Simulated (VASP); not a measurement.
# InP (F-43m) in VASP: further runs

The runs below take InP through single point, relaxation of cell and atoms, with PBE.

All numbers are computed with VASP 6.6.1; they aren't measurements. Logs are shortened: lines on timing, memory, paths and dates and some standing lists are left out, and cuts for length are marked.

## (1) The cell of the first run

Symmetry: F-43m, No. 216, cubic system. The conventional cell has a = 5.959 Å, b = 5.959 Å, c = 5.959 Å, α = 90.00°, β = 90.00°, γ = 90.00°. In (site symmetry -43m) has 4 P at 2.58 Å within 3.4 Å. Within 3.4 Å of P (site symmetry -43m) lie 4 In at 2.58 Å.

## (2) Single point, PBE

The input, INCAR:

```
ALGO = Normal
EDIFF = 1E-6
ENCUT = 500
GGA = PE
GGA_COMPAT = F
ISIF = 2
ISMEAR = 0
LASPH = T
LCHARG = F
LREAL = F
LWAVE = F
NBANDS = 16
NELM = 120
PREC = Accurate
SIGMA = 0.02
```

The input, KPOINTS:

```
k-points
0
Gamma
  8 8 8
```

The input, POSCAR:

```
InP
1.0
    0.0000000000      2.9795528669      2.9795528669
    2.9795528669      0.0000000000      2.9795528669
    2.9795528669      2.9795528669      0.0000000000
In P
1 1
Direct
    0.0000000000      0.0000000000      0.0000000000
    0.2500000000      0.2500000000      0.2500000000
```

Potentials or basis: VASP PAW PBE potentials, release 64 (In_d, P).

Launch:

```
$ cat potpaw_PBE.64/In_d/POTCAR potpaw_PBE.64/P/POTCAR > POTCAR
$ mpirun -np 1 vasp_std > vasp.out
```

OUTCAR:

```text
EDIFF = 1E-6
   ENCUT = 500
   GGA = PE
   ISIF = 2
   ISMEAR = 0
   LASPH = T
   LREAL = F
   NELM = 120
   PREC = Accurate

 ion  position               nearest neighbor table
   1  0.000  0.000  0.000-   2 2.58   2 2.58   2 2.58   2 2.58
   2  0.250  0.250  0.250-   1 2.58   1 2.58   1 2.58   1 2.58

  LATTYP: Found a face centered cubic cell.
 ALAT       =     5.9591057338

  Lattice vectors:

 A1 = (   0.0000000000,   2.9795528669,   2.9795528669)
 A2 = (   2.9795528669,   0.0000000000,   2.9795528669)
 A3 = (   2.9795528669,   2.9795528669,   0.0000000000)

Analysis of symmetry for initial positions (statically):
=====================================================================
 Subroutine PRICEL returns:
 Original cell was already a primitive cell.

 Routine SETGRP: Setting up the symmetry group for a
 face centered cubic supercell.

 Subroutine GETGRP returns: Found 24 space group operations
 (whereof 24 operations were pure point group operations)
 out of a pool of 48 trial point group operations.

The static configuration has the point symmetry T_d .

Analysis of symmetry for dynamics (positions and initial velocities):
=====================================================================
 Subroutine PRICEL returns:
 Original cell was already a primitive cell.

 Routine SETGRP: Setting up the symmetry group for a
 face centered cubic supercell.

 Subroutine GETGRP returns: Found 24 space group operations
 (whereof 24 operations were pure point group operations)
 out of a pool of 48 trial point group operations.

The dynamic configuration has the point symmetry T_d .

 Subroutine INISYM returns: Found 24 space group operations
 (whereof 24 operations are pure point group operations),
 and found     1 'primitive' translations

----------------------------------------------------------------------------------------

                                     Primitive cell

  volume of cell :      52.9034

  direct lattice vectors                    reciprocal lattice vectors
     0.000000000  2.979552867  2.979552867    -0.167810414  0.167810414  0.167810414
     2.979552867  0.000000000  2.979552867     0.167810414 -0.167810414  0.167810414
     2.979552867  2.979552867  0.000000000     0.167810414  0.167810414 -0.167810414

  length of vectors
     4.213724074  4.213724074  4.213724074     0.290656163  0.290656163  0.290656163

  position of ions in fractional coordinates (direct lattice)
     0.000000000  0.000000000  0.000000000
[... 77 lines left out ...]
   NELM   =    120;   NELMIN=  2; NELMDL= -5     # of ELM steps
   EDIFF  = 0.1E-05   stopping-criterion for ELM
   LREAL  =      F    real-space projection
   EDIFFG = 0.1E-04   stopping-criterion for IOM
   NSW    =      0    number of steps for IOM
   IBRION =     -1    ionic relax: 0-MD 1-quasi-New 2-CG
   NFREE  =      0    steps in history (QN), initial steepest desc. (CG)
   ISIF   =      2    stress and relaxation
   ISYM   =      2    0-nonsym 1-usesym 2-fastsym
   POTIM  = 0.5000    time-step for ionic-motion
   TEBEG  =    0.0;   TEEND  =   0.0 temperature during run
   PSTRESS=    0.0 pullay stress
   NELECT =      18.0000    total number of electrons
   NUPDOWN=      -1.0000    fix difference up-down
   EMIN   =  10.00;   EMAX   =-10.00  energy-range for DOS
   EFERMI =   0.00;   METHOD = LEGACY
   ISMEAR =     0;   SIGMA  =   0.02  broadening in eV -4-tet -1-fermi 0-gaus
   EFERMI_NEDOS =   21; number of points for ismear=-14 and -15
   IALGO  =     38    algorithm
   IMIX   =      4    mixing-type and parameters
     AMIX     =   0.40;   BMIX     =  1.00
     AMIX_MAG =   1.60;   BMIX_MAG =  1.00
  volume/ion in A,a.u.               =      26.45       178.50
  Fermi-wavevector in a.u.,A,eV,Ry     =   1.142890  2.159750 17.771908  1.306198
  Thomas-Fermi vector in A             =   2.279587
   LORBIT       =      0    0 simple, 1 ext, 2 COOP (PROOUT), +10 PAW based schemes
   GGA     = PE    functional components
   LHFCALC =     F    Hartree Fock is set to
   AEXX    =    0.0000 exact exchange contribution
   IVDW    =     0    specifies the selected vdW correction
   LEPSILON=     F    determine dielectric tensor
   LRPA    =     F    only Hartree local field effects (RPA)
 non-spin polarized calculation
 Gauss-broadening in eV      SIGMA  =   0.02
  energy-cutoff  :      500.00
  volume of cell :       52.90
 maximum number of plane-waves:      1363
   NGX = 15   NGY = 15   NGZ = 15

 number of electron      18.0000005 magnetization

 Free energy of the ion-electron system (eV)
  ---------------------------------------------------
  ext. energy  EPLUGINS =         0.00000000
  ---------------------------------------------------
  free energy    TOTEN  =        -8.40623393 eV

  energy without entropy =       -8.40623393  energy(sigma->0) =       -8.40623393

 E-fermi :   4.7615     XC(G=0):  -9.0639

 val. band max:        4.6592829633   @ k =   0.0000   0.0000   0.0000
 cond. band min:       5.0991499122   @ k =   0.0000   0.0000   0.0000
 fundamental gap:      0.4398669488
 Fermi energy:         4.7614603654

 k-point     1 :       0.0000    0.0000    0.0000
  band No.  band energies     occupation
      1      -9.4372      2.00000
      2      -9.4372      2.00000
      3      -9.4372      2.00000
      4      -9.3086      2.00000
      5      -9.3086      2.00000
      6      -6.5287      2.00000
[... 433 lines left out ...]
      3      -9.3794      2.00000
      4      -9.3127      2.00000
      5      -9.2975      2.00000
      6      -4.6736      2.00000
[... 8 lines left out ...]
     15      15.2286      0.00000
     16      15.8003      0.00000

 [... further k-points ...]

------------------------ aborting loop because EDIFF is reached ----------------------------------------

  FORCE on cell =-STRESS in cart. coord.  units (eV):
  Direction    XX          YY          ZZ          XY          YZ          ZX
  --------------------------------------------------------------------------------------
  -------------------------------------------------------------------------------------
  Total       -0.0147515     -0.0147515     -0.0147515      0.0000000      0.0000000     -0.0000000
  in kB       -0.4467498     -0.4467498     -0.4467498      0.0000000      0.0000000     -0.0000000
  external PRESSURE =      -0.4467498 kB  Pullay stress =       0.0000000 kB

 VOLUME and BASIS-vectors are now :
 -----------------------------------------------------------------------------
  energy-cutoff  :      500.00
  volume of cell :       52.90
      direct lattice vectors                 reciprocal lattice vectors
     0.000000000  2.979552867  2.979552867    -0.167810414  0.167810414  0.167810414
     2.979552867  0.000000000  2.979552867     0.167810414 -0.167810414  0.167810414
     2.979552867  2.979552867  0.000000000     0.167810414  0.167810414 -0.167810414

 POSITION                                       TOTAL-FORCE (eV/Angst)
 -----------------------------------------------------------------------------------
      0.00000      0.00000      0.00000        -0.000000     -0.000000     -0.000000
      1.48978      1.48978      1.48978         0.000000      0.000000      0.000000
 -----------------------------------------------------------------------------------
    total drift:                               -0.000000     -0.000000     -0.000000

  FREE ENERGIE OF THE ION-ELECTRON SYSTEM (eV)
  ---------------------------------------------------
  free  energy   TOTEN  =        -8.4062339268 eV

  energy  without entropy=       -8.4062339268  energy(sigma->0) =       -8.40623393
```

Wall time 13 s (1 thread of Intel Xeon (Emerald Rapids), shared host); peak memory 0.18 GiB.

What came out:

```
Free energy            : -8.4062 eV
Pressure               : 0.0 GPa
Band gap on the k mesh : 0.44 eV
```

Levels at points of the mesh, in eV from the valence-band top:
```tsv
k point	band 5	band 6	band 7	band 8	band 9	band 10	band 11	band 12	band 13	band 14
(0.00, 0.00, 0.00)	-13.97	-11.19	0.00	0.00	0.00	0.44	4.09	4.09	4.09	8.35
(0.50, 0.00, 0.00)	-13.96	-9.62	-5.47	-0.90	-0.90	1.38	4.80	4.80	6.99	9.26
(0.50, 0.50, 0.00)	-13.94	-9.02	-5.54	-2.16	-2.16	1.85	2.26	8.91	9.26	9.26
```

Caveat: semilocal functionals underestimate gaps, and a narrow one can read as zero; spin-orbit coupling is left out, which moves the levels of the heavy elements.

## (3) Single point, PBE

The input, INCAR:

```
PREC = Accurate
ENCUT = 500
EDIFF = 1E-6
ISMEAR = 0
SIGMA = 0.02
LREAL = False
LASPH = True
NELM = 120
ALGO = Normal
ISIF = 2
LWAVE = False
LCHARG = False
GGA = PE
NBANDS = 16
GGA_COMPAT = False
```

The input, KPOINTS:

```
Automatic mesh
0
Gamma
  10 10 10
```

The input, POSCAR:

```
InP
1.0
    0.0000000000      2.9795528667      2.9795528667
    2.9795528667      0.0000000000      2.9795528667
    2.9795528667      2.9795528667      0.0000000000
In P
1 1
Direct
    0.0000000000      0.0000000000      0.0000000000
    0.2500000000      0.2500000000      0.2500000000
```

Potentials or basis: VASP PAW PBE potentials, release 64 (In_d, P).

Launch:

```
$ cat potpaw_PBE.64/In_d/POTCAR potpaw_PBE.64/P/POTCAR > POTCAR
$ mpirun -np 1 vasp_std > vasp.out
```

Run time: 14 s. Hardware: 1 thread of Intel Xeon 8481C, shared host; peak memory 0.19 GiB.

The run converged. Its results:

| Quantity | Value |
| --- | --- |
| Free energy | -8.4081 eV |
| Pressure | 0.0 GPa |
| Band gap on the k mesh | 0.44 eV |

Levels at points of the mesh, in eV from the valence-band top:
| k point | band 5 | band 6 | band 7 | band 8 | band 9 | band 10 | band 11 | band 12 | band 13 | band 14 |
| --- | --- | --- | --- | --- | --- | --- | --- | --- | --- | --- |
| (0.00, 0.00, 0.00) | -13.97 | -11.19 | 0.00 | 0.00 | 0.00 | 0.44 | 4.09 | 4.09 | 4.09 | 8.35 |
| (0.50, 0.00, 0.00) | -13.95 | -9.62 | -5.47 | -0.90 | -0.90 | 1.38 | 4.80 | 4.80 | 6.99 | 9.26 |
| (0.50, 0.50, 0.00) | -13.94 | -9.03 | -5.54 | -2.16 | -2.16 | 1.85 | 2.26 | 8.91 | 9.26 | 9.26 |

Caveat: semilocal functionals underestimate gaps, and a narrow one can read as zero; spin-orbit coupling is left out, which moves the levels of the heavy elements.

## (4) Relaxation of cell and atoms, PBE

This run uses another cell than the first one, of 25.27 Å³/atom.

The input, INCAR:

```
SYSTEM = InP
  PREC = Accurate
  ENCUT = 500
  EDIFF = 1E-7
  ISMEAR = 0
  SIGMA = 0.02
  LREAL = .False.
  LASPH = .True.
  NELM = 120
  ALGO = Normal
  ISIF = 3
  LWAVE = .False.
  LCHARG = .False.
  GGA = PE
  IBRION = 2
  NSW = 100
  EDIFFG = -0.002
  GGA_COMPAT = .False.
  NELMIN = 4
```

The input, KPOINTS:

```
Automatic mesh
0
Gamma
  8 8 8
  0 0 0
```

The input, POSCAR:

```
InP
1.0
    0.0000000000      2.9345000000      2.9345000000
    2.9345000000      0.0000000000      2.9345000000
    2.9345000000      2.9345000000      0.0000000000
In P
1 1
Direct
    0.0000000000      0.0000000000      0.0000000000
    0.2500000000      0.2500000000      0.2500000000
```

Potentials or basis: VASP PAW PBE potentials, release 64 (In_d, P).

Launch:

```
$ cat potpaw_PBE.64/In_d/POTCAR potpaw_PBE.64/P/POTCAR > POTCAR
$ mpirun -np 1 vasp_std > vasp.out
```

OUTCAR:

```text
SYSTEM = InP
   PREC = Accurate
   ENCUT = 500
   EDIFF = 1E-7
   ISMEAR = 0
   LREAL = .False.
   LASPH = .True.
   NELM = 120
   ISIF = 3
   GGA = PE
   IBRION = 2
   NSW = 100
   EDIFFG = -0.002
   NELMIN = 4

 ion  position               nearest neighbor table
   1  0.000  0.000  0.000-   2 2.54   2 2.54   2 2.54   2 2.54
   2  0.250  0.250  0.250-   1 2.54   1 2.54   1 2.54   1 2.54

  LATTYP: Found a face centered cubic cell.
 ALAT       =     5.8690000000

  Lattice vectors:

 A1 = (   0.0000000000,   2.9345000000,   2.9345000000)
 A2 = (   2.9345000000,   0.0000000000,   2.9345000000)
 A3 = (   2.9345000000,   2.9345000000,   0.0000000000)

Analysis of symmetry for initial positions (statically):
=====================================================================
 Subroutine PRICEL returns:
 Original cell was already a primitive cell.

 Routine SETGRP: Setting up the symmetry group for a
 face centered cubic supercell.

 Subroutine GETGRP returns: Found 24 space group operations
 (whereof 24 operations were pure point group operations)
 out of a pool of 48 trial point group operations.

The static configuration has the point symmetry T_d .

Analysis of symmetry for dynamics (positions and initial velocities):
=====================================================================
 Subroutine PRICEL returns:
 Original cell was already a primitive cell.

[... 230 lines left out ...]
 Free energy of the ion-electron system (eV)
  ---------------------------------------------------
  ext. energy  EPLUGINS =         0.00000000
  ---------------------------------------------------
  free energy    TOTEN  =        -8.40566391 eV

  energy without entropy =       -8.40566391  energy(sigma->0) =       -8.40566391

 E-fermi :   4.7709     XC(G=0):  -9.0662

 val. band max:        4.6666703011   @ k =   0.0000   0.0000   0.0000
 cond. band min:       5.1100862093   @ k =   0.0000   0.0000   0.0000
 fundamental gap:      0.4434159082
 Fermi energy:         4.7709286302

 k-point     1 :       0.0000    0.0000    0.0000
  band No.  band energies     occupation
      1      -9.4313      2.00000
      2      -9.4313      2.00000
      3      -9.4313      2.00000
      4      -9.3025      2.00000
      5      -9.3025      2.00000
      6      -6.5255      2.00000
      7       4.6667      2.00000
      8       4.6667      2.00000
      9       4.6667      2.00000
     10       5.1101      0.00000
     11       8.7554      0.00000
     12       8.7554      0.00000
     13       8.7554      0.00000
[... 354 lines left out ...]
  band No.  band energies     occupation
      1      -9.5414      2.00000
      2      -9.3903      2.00000
      3      -9.3735      2.00000
      4      -9.3066      2.00000
      5      -9.2914      2.00000
      6      -4.6680      2.00000
      7      -0.6586      2.00000
      8       2.1400      2.00000
      9       3.1540      2.00000
     10       7.6906      0.00000
     11       8.8745      0.00000
     12      10.4390      0.00000
     13      11.7435      0.00000

 [... further k-points ...]

------------------------ aborting loop because EDIFF is reached ----------------------------------------

  FORCE on cell =-STRESS in cart. coord.  units (eV):
  Direction    XX          YY          ZZ          XY          YZ          ZX
  --------------------------------------------------------------------------------------
  -------------------------------------------------------------------------------------
  Total        0.0025412      0.0025412      0.0025412      0.0000000      0.0000000      0.0000000
  in kB        0.0770105      0.0770105      0.0770105      0.0000000      0.0000000      0.0000000
  external PRESSURE =       0.0770105 kB  Pullay stress =       0.0000000 kB
[... 17 lines left out ...]
  FREE ENERGIE OF THE ION-ELECTRON SYSTEM (eV)
  ---------------------------------------------------
  free  energy   TOTEN  =        -8.4056639081 eV

  energy  without entropy=       -8.4056639081  energy(sigma->0) =       -8.40566391

 reached required accuracy - stopping structural energy minimisation
```

OSZICAR:

```text
N       E                     dE             d eps       ncg     rms          rms(c)
DAV:   1     0.113655183995E+03    0.11366E+03   -0.85572E+03   754   0.154E+03
DAV:   2    -0.352973613246E+00   -0.11401E+03   -0.11081E+03   784   0.321E+02
DAV:   3    -0.857454224512E+01   -0.82216E+01   -0.81736E+01   999   0.920E+01
DAV:   4    -0.879760057783E+01   -0.22306E+00   -0.22296E+00   923   0.167E+01
[... 31 lines left out ...]
DAV:   5    -0.840565869460E+01    0.14715E-03   -0.19387E-04   975   0.152E-01    0.909E-02
DAV:   6    -0.840567207090E+01   -0.13376E-04   -0.70338E-05  1151   0.112E-01    0.277E-02
DAV:   7    -0.840566427473E+01    0.77962E-05   -0.88253E-06   912   0.381E-02    0.340E-03
DAV:   8    -0.840566385826E+01    0.41647E-06   -0.38774E-07   909   0.744E-03    0.993E-04
DAV:   9    -0.840566390813E+01   -0.49869E-07   -0.55056E-08   557   0.166E-03
   3 F= -.84056639E+01 E0= -.84056639E+01  d E =-.207457E-01
```

It took 43 s on 1 thread of Intel Xeon 8481C, shared host; peak memory 0.18 GiB.

Results:

```yaml
Free_energy: -8.4057 eV
Relaxed_volume: 26.43 Å³/atom
Relaxed_cell: a = 4.213 Å, b = 4.213 Å, c = 4.213 Å, α = 60.00°, β = 60.00°, γ = 60.00°
Space_group_after_relaxing_to_0.1_Å: F-43m (No. 216)
Energy_gained_by_relaxing: 10.4 meV/atom
Ionic_steps: 3
Pressure_after_relaxing: 0.0 GPa
Band_gap_on_the_k_mesh: 0.44 eV
```

Step by step:
```
step  energy change (eV)  largest force (eV/Å)  pressure (GPa)  volume (Å³)
   1              0.0000                0.0000            2.98        50.54
   2             -0.0160                0.0000           -1.25        54.06
   3             -0.0207                0.0000            0.01        52.87
```

Final structure:
```yaml
crystal:
  lattice:
    - [0.00000, 2.97891, 2.97891]
    - [2.97891, 0.00000, 2.97891]
    - [2.97891, 2.97891, 0.00000]
  atoms:
    - { symbol: In, position: [0.00000, 0.00000, 0.00000] }
    - { symbol: P, position: [0.25000, 0.25000, 0.25000] }
```

Levels at points of the mesh, in eV from the valence-band top:
```
           k point  band 6  band 7  band 8  band 9  band 10  band 11  band 12  band 13
(0.00, 0.00, 0.00)  -11.19    0.00    0.00    0.00     0.44     4.09     4.09     4.09
(0.50, 0.00, 0.00)   -9.63   -5.48   -0.90   -0.90     1.38     4.80     4.80     6.99
(0.50, 0.50, 0.00)   -9.03   -5.54   -2.16   -2.16     1.84     2.26     8.91     9.27
```

Caveat: semilocal functionals underestimate gaps, and a narrow one can read as zero; spin-orbit coupling is left out, which moves the levels of the heavy elements.

(Continued in part 2 of 2.)
